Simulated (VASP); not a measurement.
# Sn2F (Pnnm) in VASP: a series of runs, part 2 of 2

VASP 6.6.1. Earlier steps stand in the parts before.

## (3) Single point, PBE

This run uses another cell than the first one, of 21.78 Å³/atom.

INCAR

```
SYSTEM = Sn2F
PREC     = Accurate       ! precision mode
ENCUT    = 520            ! plane-wave cutoff, eV
EDIFF    = 1E-6           ! SCF threshold, eV
ISMEAR   = 0              ! smearing method
SIGMA    = 0.1            ! smearing width, eV
LREAL    = .False.        ! projectors in reciprocal space
LASPH    = .True.         ! aspherical terms in the spheres
NELM     = 100            ! most SCF steps
ALGO     = Normal         ! electronic algorithm
ISIF     = 2              ! what is computed and relaxed
LWAVE    = .False.        ! write WAVECAR
LCHARG   = .False.        ! write CHGCAR
GGA      = PE             ! functional
NBANDS   = 44             ! bands
```

KPOINTS

```
regular mesh
0
Gamma
  4 4 6
  0 0 0
```

POSCAR

```
Sn2F
1.0
    5.7330303459      0.0000000000      0.0000000000
    0.0000000000      5.9075937699      0.0000000000
    0.0000000000      0.0000000000      3.8587704252
Sn F
4 2
Direct
    0.2250000000      0.8250000000      0.5000000000
    0.7250000000      0.6750000000      0.0000000000
    0.7750000000      0.1750000000      0.5000000000
    0.2750000000      0.3250000000      0.0000000000
    0.5000000000      0.5000000000      0.5000000000
    0.0000000000      0.0000000000      0.0000000000
```

Potentials or basis: VASP PAW PBE potentials, release 64 (Sn_d, F).

Command:

```console
cat potpaw_PBE.64/Sn_d/POTCAR potpaw_PBE.64/F/POTCAR > POTCAR
mpirun -np 1 vasp_std > vasp.out
```

OUTCAR:

```text
SYSTEM = Sn2F
   PREC = Accurate
   ENCUT = 520
   EDIFF = 1E-6
   ISMEAR = 0
   LREAL = .False.
   LASPH = .True.
   NELM = 100
   ISIF = 2
   GGA = PE

 ion  position               nearest neighbor table
   1  0.225  0.825  0.500-   5 2.48   6 2.54   6 2.54   3 3.31   4 3.54   4 3.54   4 3.54   4 3.54
                             2 3.57   2 3.57   2 3.57   2 3.57
   2  0.725  0.675  0.000-   6 2.48   5 2.54   5 2.54   4 3.31   3 3.54   3 3.54   3 3.54   3 3.54
                             1 3.57   1 3.57   1 3.57   1 3.57
   3  0.775  0.175  0.500-   5 2.48   6 2.54   6 2.54   1 3.31   2 3.54   2 3.54   2 3.54   2 3.54
                             4 3.57   4 3.57   4 3.57   4 3.57
   4  0.275  0.325  0.000-   6 2.48   5 2.54   5 2.54   2 3.31   1 3.54   1 3.54   1 3.54   1 3.54
                             3 3.57   3 3.57   3 3.57   3 3.57
   5  0.500  0.500  0.500-   1 2.48   3 2.48   2 2.54   4 2.54   2 2.54   4 2.54
   6  0.000  0.000  0.000-   2 2.48   4 2.48   3 2.54   1 2.54   1 2.54   3 2.54

  LATTYP: Found a simple orthorhombic cell.
 ALAT       =     3.8587704252
 B/A-ratio  =     1.4857142857
 C/A-ratio  =     1.5309523809

  Lattice vectors:

 A1 = (   0.0000000000,   0.0000000000,   3.8587704252)
 A2 = (   5.7330303459,   0.0000000000,   0.0000000000)
 A3 = (   0.0000000000,   5.9075937699,   0.0000000000)

[... 186 lines left out ...]

 val. band max:        7.2016759139   @ k =   0.5000   0.0000   0.5000
 cond. band min:       7.2152959817   @ k =   0.2500   0.2500   0.1667
 fundamental gap:      0.0136200678
 Fermi energy:         7.2077776012

 k-point     1 :       0.0000    0.0000    0.0000
  band No.  band energies     occupation
      1     -17.7070      2.00000
      2     -17.6427      2.00000
      3     -14.7095      2.00000
      4     -14.6583      2.00000
      5     -14.6490      2.00000
      6     -14.6452      2.00000
[... 1117 lines left out ...]
     43      11.6433      0.00000
     44      11.6433      0.00000

 [... further k-points ...]
[... 5 lines left out ...]
  --------------------------------------------------------------------------------------
  -------------------------------------------------------------------------------------
  Total        3.7942440      4.6558862      4.5368463      0.0000000      0.0000000      0.0000000
  in kB       46.5148934     57.0780503     55.6187013      0.0000000      0.0000000      0.0000000
  external PRESSURE =      53.0705483 kB  Pullay stress =       0.0000000 kB

 VOLUME and BASIS-vectors are now :
 -----------------------------------------------------------------------------
  energy-cutoff  :      520.00
  volume of cell :      130.69
      direct lattice vectors                 reciprocal lattice vectors
     5.733030346  0.000000000  0.000000000     0.174427823  0.000000000  0.000000000
     0.000000000  5.907593770  0.000000000     0.000000000  0.169273657  0.000000000
     0.000000000  0.000000000  3.858770425     0.000000000  0.000000000  0.259149908

 POSITION                                       TOTAL-FORCE (eV/Angst)
 -----------------------------------------------------------------------------------
      1.28993      4.87376      1.92939         0.400119     -0.134378      0.000000
      4.15645      3.98763      0.00000         0.400119      0.134378      0.000000
      4.44310      1.03383      1.92939        -0.400119      0.134378      0.000000
      1.57658      1.91997      0.00000        -0.400119     -0.134378      0.000000
      2.86652      2.95380      1.92939         0.000000     -0.000000      0.000000
      0.00000      0.00000      0.00000         0.000000     -0.000000      0.000000
 -----------------------------------------------------------------------------------
    total drift:                               -0.000000      0.000000      0.000000

  FREE ENERGIE OF THE ION-ELECTRON SYSTEM (eV)
  ---------------------------------------------------
  free  energy   TOTEN  =       -22.5707822777 eV

  energy  without entropy=      -22.5510856077  energy(sigma->0) =      -22.56093394
```

OSZICAR:

```text
N       E                     dE             d eps       ncg     rms          rms(c)
DAV:   1     0.834532639290E+03    0.83453E+03   -0.33876E+04  3320   0.245E+03
DAV:   2     0.129443704602E+03   -0.70509E+03   -0.68388E+03  3176   0.655E+02
DAV:   3    -0.138336736199E+02   -0.14328E+03   -0.13942E+03  3604   0.230E+02
DAV:   4    -0.239275034001E+02   -0.10094E+02   -0.99532E+01  3600   0.624E+01
DAV:   5    -0.241818081666E+02   -0.25430E+00   -0.25397E+00  3384   0.110E+01    0.790E+00
DAV:   6    -0.225338955344E+02    0.16479E+01   -0.62275E+00  4448   0.162E+01    0.298E+00
DAV:   7    -0.225861531456E+02   -0.52258E-01   -0.12401E+00  3456   0.483E+00    0.163E+00
DAV:   8    -0.225797185960E+02    0.64345E-02   -0.19949E-01  3708   0.242E+00    0.621E-01
DAV:   9    -0.225703013223E+02    0.94173E-02   -0.37523E-02  4320   0.158E+00    0.122E-01
DAV:  10    -0.225707840588E+02   -0.48274E-03   -0.73803E-03  3572   0.610E-01    0.762E-02
DAV:  11    -0.225707709607E+02    0.13098E-04   -0.75852E-04  3592   0.201E-01    0.351E-02
DAV:  12    -0.225707832035E+02   -0.12243E-04   -0.27409E-04  3596   0.836E-02    0.202E-02
DAV:  13    -0.225707826575E+02    0.54606E-06   -0.14858E-05  3756   0.295E-02    0.672E-03
DAV:  14    -0.225707822777E+02    0.37978E-06   -0.96141E-07  1736   0.581E-03
   1 F= -.22570782E+02 E0= -.22560934E+02  d E =-.196967E-01
```

stdout:

```text
POSCAR found type information on POSCAR SnF
 POSCAR found :  2 types and       6 ions
 scaLAPACK will be used
 LDA part: xc-table for (Slater+PW92), standard interpolation
 POSCAR, INCAR and KPOINTS ok, starting setup
 FFT: planning ... GRIDC
 FFT: planning ... GRID_SOFT
 FFT: planning ... GRID
 WAVECAR not read
 entering main loop
```

Run time: 1.7 min. Hardware: 1 thread of AMD EPYC 9R45 (Zen 5), shared host; peak memory 0.3 GiB.

What came out:

* Free energy: -22.5708 eV
* Pressure: 5.3 GPa
* Largest force: 0.422 eV/Å
* Band gap on the k mesh: zero (bands 35 and 36 overlap by 2.94 eV)

Forces in eV/Å, atoms in the order of the input:
```
Sn   0.400 -0.134  0.000
Sn   0.400  0.134  0.000
Sn  -0.400  0.134  0.000
Sn  -0.400 -0.134  0.000
F    0.000  0.000  0.000
F    0.000  0.000  0.000
```

Caveat: the cell stands under pressure; spin-orbit coupling is left out, which moves the levels of the heavy elements.

The gap in the log of VASP goes by the Fermi energy; the results here count the filled bands.